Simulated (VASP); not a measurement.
# SiO2 (P2_1) in VASP: further runs, part 2 of 2

VASP 6.6.1. The steps go on from the part before.

## Step 3: Electric field gradients, PBE

The input, INCAR:

```
ALGO = Normal
EDIFF = 1E-8
ENCUT = 520
GGA = PE
GGA_COMPAT = False
ISIF = 2
ISMEAR = -1
LASPH = True
LCHARG = False
LEFG = True
LREAL = False
LWAVE = False
NBANDS = 44
NELM = 120
PREC = Accurate
SIGMA = 0.02
```

The input, KPOINTS:

```
k-points
0
Gamma
  5 3 5
```

The input, POSCAR:

```
SiO2
1.0
    4.9307837218      0.0000000000      0.0000000000
    0.0000000000      8.1797136600      0.0000000000
   -2.3780493166      0.0000000000      4.4040313598
Si O
4 8
Direct
    0.5814621400      0.9377826000      0.3494910100
    0.7457533400      0.5636597100      0.3062191000
    0.4185378600      0.4377826000      0.6505089900
    0.2542466600      0.0636597100      0.6937809000
    0.4511798800      0.9462661600      0.5902159400
    0.6507759400      0.7506889900      0.3094447000
    0.1091054500      0.5454151500      0.5340997100
    0.6775033200      0.5112863900      0.9694384900
    0.5488201200      0.4462661600      0.4097840600
    0.3492240600      0.2506889900      0.6905553000
    0.8908945500      0.0454151500      0.4659002900
    0.3224966800      0.0112863900      0.0305615100
```

Potentials or basis: VASP PAW PBE potentials, release 64 (Si, O).

On the command line:

```bash
$ cat potpaw_PBE.64/Si/POTCAR potpaw_PBE.64/O/POTCAR > POTCAR
$ mpirun -np 1 vasp_std > vasp.out
```

OUTCAR:

```text
EDIFF = 1E-8
   ENCUT = 520
   GGA = PE
   ISIF = 2
   ISMEAR = -1
   LASPH = True
   LREAL = False
   NELM = 120
   PREC = Accurate

 ion  position               nearest neighbor table
   1  0.581  0.938  0.349-   6 1.60  11 1.61  12 1.61   5 1.61   4 3.05   4 3.07   4 3.10
   2  0.746  0.564  0.306-   6 1.60   7 1.61   8 1.61   9 1.62   3 3.05   3 3.07   3 3.10
   3  0.419  0.438  0.651-  10 1.60   7 1.61   8 1.61   9 1.61   2 3.05   2 3.07   2 3.10
   4  0.254  0.064  0.694-  10 1.60  11 1.61  12 1.61   5 1.62   1 3.05   1 3.07   1 3.10
   5  0.451  0.946  0.590-   1 1.61   4 1.62
   6  0.651  0.751  0.309-   1 1.60   2 1.60
   7  0.109  0.545  0.534-   2 1.61   3 1.61
   8  0.678  0.511  0.969-   2 1.61   3 1.61
   9  0.549  0.446  0.410-   3 1.61   2 1.62
  10  0.349  0.251  0.691-   3 1.60   4 1.60
  11  0.891  0.045  0.466-   4 1.61   1 1.61
  12  0.322  0.011  0.031-   4 1.61   1 1.61

[... 1409 lines left out ...]
----------------------------------------------------------------------
   1      -3.142    -0.750     3.892       0.614
   2      -2.283    -1.538     3.821       0.195
   3      -3.142    -0.750     3.892       0.614
   4      -2.283    -1.538     3.821       0.195
   5     -53.388   -33.020    86.409       0.236
   6     -49.699   -46.648    96.347       0.032
   7     -51.789   -37.767    89.556       0.157
   8     -53.116   -34.544    87.660       0.212
   9     -53.388   -33.020    86.409       0.236
  10     -49.699   -46.648    96.347       0.032
  11     -51.789   -37.767    89.556       0.157
  12     -53.116   -34.544    87.660       0.212
----------------------------------------------------------------------

           NMR quadrupolar parameters

 Cq : quadrupolar parameter    Cq=e*Q*V_zz/h
 eta: asymmetry parameters     (V_yy - V_xx)/ V_zz
 Q  : nuclear electric quadrupole moment in mb (millibarn)
----------------------------------------------------------------------
 ion       Cq(MHz)       eta       Q (mb)
----------------------------------------------------------------------
   1       0.009       0.614       1.000
   2       0.009       0.195       1.000
   3       0.009       0.614       1.000
   4       0.009       0.195       1.000
   5       0.209       0.236       1.000
   6       0.233       0.032       1.000
   7       0.217       0.157       1.000
   8       0.212       0.212       1.000
   9       0.209       0.236       1.000
  10       0.233       0.032       1.000
  11       0.217       0.157       1.000
  12       0.212       0.212       1.000
----------------------------------------------------------------------
```

OSZICAR:

```text
N       E                     dE             d eps       ncg     rms          rms(c)
DAV:   1     0.413260214417E+03    0.41326E+03   -0.32788E+04  2296   0.132E+03
DAV:   2    -0.754045077491E+02   -0.48866E+03   -0.47176E+03  2928   0.313E+02
DAV:   3    -0.107578881052E+03   -0.32174E+02   -0.32023E+02  2824   0.854E+01
DAV:   4    -0.108014275525E+03   -0.43539E+00   -0.43461E+00  2880   0.109E+01
DAV:   5    -0.108022173149E+03   -0.78976E-02   -0.78926E-02  2824   0.144E+00    0.298E+01
DAV:   6    -0.948573571610E+02    0.13165E+02   -0.50246E+01  2684   0.326E+01    0.140E+01
DAV:   7    -0.948507855897E+02    0.65716E-02   -0.14885E+00  2728   0.503E+00    0.507E+00
DAV:   8    -0.948329899344E+02    0.17796E-01   -0.77149E-02  2816   0.168E+00    0.201E+00
DAV:   9    -0.948420811700E+02   -0.90912E-02   -0.44480E-02  2592   0.122E+00    0.361E-01
DAV:  10    -0.948451187126E+02   -0.30375E-02   -0.41237E-03  2496   0.312E-01    0.115E-01
DAV:  11    -0.948451582618E+02   -0.39549E-04   -0.10064E-03  2736   0.171E-01    0.203E-02
DAV:  12    -0.948451748801E+02   -0.16618E-04   -0.35978E-05  2688   0.351E-02    0.187E-02
DAV:  13    -0.948451794000E+02   -0.45199E-05   -0.35499E-06  2536   0.115E-02    0.920E-03
DAV:  14    -0.948451807137E+02   -0.13137E-05   -0.21107E-06  2544   0.966E-03    0.177E-03
DAV:  15    -0.948451807280E+02   -0.14323E-07   -0.22839E-07  2880   0.307E-03    0.891E-04
DAV:  16    -0.948451807091E+02    0.18948E-07   -0.80714E-08  2512   0.176E-03    0.577E-04
DAV:  17    -0.948451806932E+02    0.15833E-07   -0.14867E-08  1696   0.859E-04    0.242E-04
DAV:  18    -0.948451806904E+02    0.28294E-08   -0.48057E-09  1664   0.380E-04
   1 F= -.94845181E+02 E0= -.94845181E+02  d E =-.154450E-10
```

stdout:

```text
POSCAR found type information on POSCAR SiO
 POSCAR found :  2 types and      12 ions
 scaLAPACK will be used
 LDA part: xc-table for (Slater+PW92), standard interpolation
 POSCAR, INCAR and KPOINTS ok, starting setup
 FFT: planning ... GRIDC
 FFT: planning ... GRID_SOFT
 FFT: planning ... GRID
 WAVECAR not read
 entering main loop
ion   1
     0.0000353    -0.1184933    -0.0242365    -0.2863320     0.0133429    -0.0633506
     0.0000487    -0.1184933    -0.0242365    -0.2863320     0.0133429    -0.0633506
     0.0000670    -0.1184933    -0.0242365    -0.2863320     0.0133429    -0.0633506
     0.0000923    -0.1184933    -0.0242365    -0.2863320     0.0133429    -0.0633506

     0.0000353    -1.7045880     0.6865205     0.2917154    -0.2599807     2.1137933
     0.0000487    -1.7045862     0.6865196     0.2917147    -0.2599804     2.1137907
     0.0000670    -1.7045831     0.6865182     0.2917135    -0.2599799     2.1137865
     0.0000923    -1.7045781     0.6865159     0.2917114    -0.2599790     2.1137794
[... 106 lines left out ...]
     0.0000293   -30.6336665   -12.9903305     8.9757175   -44.3366373   -27.1219196
     0.0000403   -30.6336608   -12.9903281     8.9757158   -44.3366291   -27.1219146
     0.0000555   -30.6336512   -12.9903239     8.9757130   -44.3366151   -27.1219060
     0.0000765   -30.6336349   -12.9903170     8.9757082   -44.3365916   -27.1218916

ion  12
     0.0000293     0.9000197     9.8556831   -13.4541003    -0.302
```

Run time: 6.1 min. Hardware: 1 thread of Oxide Virtual Turin-like, shared host; peak memory 0.35 GiB.

What came out:

* Free energy: -94.8452 eV
* Pressure: 4.6 GPa
* Largest force: 0.292 eV/Å
* Band gap on the k mesh: 5.73 eV
* Largest electric field gradient by atom: Si +3.9, +3.8 (each value once); O +86.4, +96.3, +89.6, +87.7 (each value once) V/Å²

Forces on the atoms (eV/Å):
```
Si   0.001  0.001  0.006
Si  -0.005 -0.005  0.012
Si  -0.001  0.001 -0.006
Si   0.005 -0.005 -0.012
O    0.012 -0.247  0.155
O   -0.016 -0.005 -0.064
O    0.000  0.213  0.138
O    0.265  0.043 -0.013
O   -0.012 -0.247 -0.155
O    0.016 -0.005  0.064
O    0.000  0.213 -0.138
O   -0.265  0.043  0.013
```

Stress tensor (GPa, compression positive):
```
 4.65  0.00 -0.05
 0.00  4.62  0.00
-0.05  0.00  4.66
```

Electric field gradients, principal values (V/Å²):
| atom | least | middle | greatest (by size) |
| --- | --- | --- | --- |
| 1 Si | -0.750 | -3.142 | 3.892 |
| 2 Si | -1.538 | -2.283 | 3.821 |
| 3 Si | -0.750 | -3.142 | 3.892 |
| 4 Si | -1.538 | -2.283 | 3.821 |
| 5 O | -33.020 | -53.388 | 86.409 |
| 6 O | -46.648 | -49.699 | 96.347 |
| 7 O | -37.767 | -51.789 | 89.556 |
| 8 O | -34.544 | -53.116 | 87.660 |
| 9 O | -33.020 | -53.388 | 86.409 |
| 10 O | -46.648 | -49.699 | 96.347 |
| 11 O | -37.767 | -51.789 | 89.556 |
| 12 O | -34.544 | -53.116 | 87.660 |

Caveat: the cell stands under pressure; without QUAD_EFG the Cq values of the log hold for a quadrupole moment of 1 mb, not for the nuclei. A k mesh can miss the band edges.

## Step 4: Electric field gradients, PBE

The input, INCAR:

```
SYSTEM = SiO2
  PREC = Accurate
  ENCUT = 520
  EDIFF = 1E-8
  ISMEAR = 1
  SIGMA = 0.05
  LREAL = .False.
  LASPH = .True.
  NELM = 120
  ALGO = Normal
  ISIF = 2
  LWAVE = .False.
  LCHARG = .False.
  GGA = PE
  LEFG = .True.
  NBANDS = 44
  GGA_COMPAT = .False.
```

The input, KPOINTS:

```
regular mesh
0
Gamma
  5 3 5
  0 0 0
```

POSCAR is that of step 3.

Potentials or basis: VASP PAW PBE potentials, release 64 (Si, O).

On the command line:

```bash
$ cat potpaw_PBE.64/Si/POTCAR potpaw_PBE.64/O/POTCAR > POTCAR
$ mpirun -np 1 vasp_std > vasp.out
```

OUTCAR:

```text
SYSTEM = SiO2
   PREC = Accurate
   ENCUT = 520
   EDIFF = 1E-8
   ISMEAR = 1
   LREAL = .False.
   LASPH = .True.
   NELM = 120
   ISIF = 2
   GGA = PE

 ion  position               nearest neighbor table
   1  0.581  0.938  0.349-   6 1.60  11 1.61  12 1.61   5 1.61   4 3.05   4 3.07   4 3.10
   2  0.746  0.564  0.306-   6 1.60   7 1.61   8 1.61   9 1.62   3 3.05   3 3.07   3 3.10
   3  0.419  0.438  0.651-  10 1.60   7 1.61   8 1.61   9 1.61   2 3.05   2 3.07   2 3.10
   4  0.254  0.064  0.694-  10 1.60  11 1.61  12 1.61   5 1.62   1 3.05   1 3.07   1 3.10
   5  0.451  0.946  0.590-   1 1.61   4 1.62
   6  0.651  0.751  0.309-   1 1.60   2 1.60
   7  0.109  0.545  0.534-   2 1.61   3 1.61
   8  0.678  0.511  0.969-   2 1.61   3 1.61
   9  0.549  0.446  0.410-   3 1.61   2 1.62
  10  0.349  0.251  0.691-   3 1.60   4 1.60
  11  0.891  0.045  0.466-   4 1.61   1 1.61
  12  0.322  0.011  0.031-   4 1.61   1 1.61

[... 1410 lines left out ...]
----------------------------------------------------------------------
   1      -3.139    -0.752     3.891       0.614
   2      -2.283    -1.540     3.823       0.194
   3      -3.139    -0.752     3.891       0.614
   4      -2.283    -1.540     3.823       0.194
   5     -53.352   -33.041    86.393       0.235
   6     -49.675   -46.673    96.349       0.031
   7     -51.729   -37.825    89.555       0.155
   8     -53.146   -34.527    87.673       0.212
   9     -53.352   -33.041    86.393       0.235
  10     -49.675   -46.673    96.349       0.031
  11     -51.729   -37.825    89.555       0.155
  12     -53.146   -34.527    87.673       0.212
----------------------------------------------------------------------

           NMR quadrupolar parameters

 Cq : quadrupolar parameter    Cq=e*Q*V_zz/h
 eta: asymmetry parameters     (V_yy - V_xx)/ V_zz
 Q  : nuclear electric quadrupole moment in mb (millibarn)
----------------------------------------------------------------------
 ion       Cq(MHz)       eta       Q (mb)
----------------------------------------------------------------------
   1       0.009       0.614       1.000
   2       0.009       0.194       1.000
   3       0.009       0.614       1.000
   4       0.009       0.194       1.000
   5       0.209       0.235       1.000
   6       0.233       0.031       1.000
   7       0.217       0.155       1.000
   8       0.212       0.212       1.000
   9       0.209       0.235       1.000
  10       0.233       0.031       1.000
  11       0.217       0.155       1.000
  12       0.212       0.212       1.000
----------------------------------------------------------------------
```

OSZICAR:

```text
N       E                     dE             d eps       ncg     rms          rms(c)
DAV:   1     0.413261866545E+03    0.41326E+03   -0.32788E+04  2296   0.132E+03
DAV:   2    -0.754043527948E+02   -0.48867E+03   -0.47171E+03  2928   0.313E+02
DAV:   3    -0.107578666799E+03   -0.32174E+02   -0.32023E+02  2824   0.854E+01
DAV:   4    -0.108014062329E+03   -0.43540E+00   -0.43461E+00  2880   0.109E+01
DAV:   5    -0.108021959960E+03   -0.78976E-02   -0.78926E-02  2824   0.144E+00    0.298E+01
DAV:   6    -0.948571478959E+02    0.13165E+02   -0.50246E+01  2684   0.326E+01    0.140E+01
DAV:   7    -0.948505812982E+02    0.65666E-02   -0.14885E+00  2728   0.503E+00    0.507E+00
DAV:   8    -0.948327853587E+02    0.17796E-01   -0.77152E-02  2816   0.168E+00    0.201E+00
DAV:   9    -0.948418766279E+02   -0.90913E-02   -0.44483E-02  2592   0.122E+00    0.361E-01
DAV:  10    -0.948449171268E+02   -0.30405E-02   -0.41358E-03  2496   0.312E-01    0.115E-01
DAV:  11    -0.948449534548E+02   -0.36328E-04   -0.10099E-03  2736   0.171E-01    0.203E-02
DAV:  12    -0.948449701405E+02   -0.16686E-04   -0.36222E-05  2688   0.352E-02    0.187E-02
DAV:  13    -0.948449746284E+02   -0.44879E-05   -0.34910E-06  2536   0.114E-02    0.928E-03
DAV:  14    -0.948449759536E+02   -0.13251E-05   -0.22153E-06  2544   0.983E-03    0.172E-03
DAV:  15    -0.948449759637E+02   -0.10148E-07   -0.21667E-07  2880   0.305E-03    0.905E-04
DAV:  16    -0.948449759444E+02    0.19296E-07   -0.85747E-08  2520   0.181E-03    0.580E-04
DAV:  17    -0.948449759286E+02    0.15797E-07   -0.15531E-08  1696   0.890E-04    0.241E-04
DAV:  18    -0.948449759255E+02    0.31569E-08   -0.49177E-09  1688   0.382E-04
   1 F= -.94844976E+02 E0= -.94845068E+02  d E =0.276500E-03
```

stdout:

```text
POSCAR found type information on POSCAR SiO
 POSCAR found :  2 types and      12 ions
 scaLAPACK will be used
 LDA part: xc-table for (Slater+PW92), standard interpolation
 POSCAR, INCAR and KPOINTS ok, starting setup
 FFT: planning ... GRIDC
 FFT: planning ... GRID_SOFT
 FFT: planning ... GRID
 WAVECAR not read
 entering main loop
ion   1
     0.0000353    -0.1184713    -0.0242635    -0.2863430     0.0133417    -0.0633835
     0.0000487    -0.1184713    -0.0242635    -0.2863430     0.0133417    -0.0633835
     0.0000670    -0.1184713    -0.0242635    -0.2863430     0.0133417    -0.0633835
     0.0000923    -0.1184713    -0.0242635    -0.2863430     0.0133417    -0.0633835

     0.0000353    -1.7044254     0.6854000     0.2920687    -0.2586979     2.1125372
     0.0000487    -1.7044236     0.6853991     0.2920680    -0.2586976     2.1125347
     0.0000670    -1.7044205     0.6853977     0.2920667    -0.2586970     2.1125304
     0.0000923    -1.7044155     0.6853955     0.2920647    -0.2586962     2.1125234
[... 106 lines left out ...]
     0.0000293   -30.6139228   -13.0326663     8.9739188   -44.3169917   -27.1427995
     0.0000403   -30.6139171   -13.0326639     8.9739171   -44.3169835   -27.1427945
     0.0000555   -30.6139075   -13.0326597     8.9739143   -44.3169695   -27.1427859
     0.0000765   -30.6138912   -13.0326528     8.9739095   -44.3169460   -27.1427715

ion  12
     0.0000293     0.9052284     9.8592661   -13.4571959    -0.300
```

It took 6.8 min on 1 thread of Oxide Virtual Turin-like, shared host; peak memory 0.35 GiB.

What came out:

* Free energy: -94.8450 eV
* Pressure: 4.6 GPa
* Largest force: 0.292 eV/Å
* Band gap on the k mesh: 5.73 eV
* Largest electric field gradient by atom: Si +3.9, +3.8 (each value once); O +86.4, +96.3, +89.6, +87.7 (each value once) V/Å²

Forces in eV/Å, atoms in the order of the input:
```
Si   0.002  0.001  0.006
Si  -0.005 -0.005  0.011
Si  -0.002  0.001 -0.006
Si   0.005 -0.005 -0.011
O    0.013 -0.247  0.155
O   -0.016 -0.005 -0.063
O    0.000  0.213  0.138
O    0.265  0.043 -0.013
O   -0.013 -0.247 -0.155
O    0.016 -0.005  0.063
O    0.000  0.213 -0.138
O   -0.265  0.043  0.013
```

Levels at points of the mesh, in eV from the valence-band top:
| k point | band 28 | band 29 | band 30 | band 31 | band 32 | band 33 | band 34 | band 35 | band 36 | band 37 |
| --- | --- | --- | --- | --- | --- | --- | --- | --- | --- | --- |
| (0.00, 0.00, 0.00) | -0.72 | -0.58 | -0.35 | -0.14 | 0.00 | 5.73 | 8.07 | 8.70 | 9.12 | 9.17 |

Electric field gradients, principal values (V/Å²):
```
atom    least   middle  greatest (by size)
1 Si   -0.752   -3.139               3.891
2 Si   -1.540   -2.283               3.823
3 Si   -0.752   -3.139               3.891
4 Si   -1.540   -2.283               3.823
 5 O  -33.041  -53.352              86.393
 6 O  -46.673  -49.675              96.349
 7 O  -37.825  -51.729              89.555
 8 O  -34.527  -53.146              87.673
 9 O  -33.041  -53.352              86.393
10 O  -46.673  -49.675              96.349
11 O  -37.825  -51.729              89.555
12 O  -34.527  -53.146              87.673
```

Caveat: the cell stands under pressure; without QUAD_EFG the Cq values of the log hold for a quadrupole moment of 1 mb, not for the nuclei.
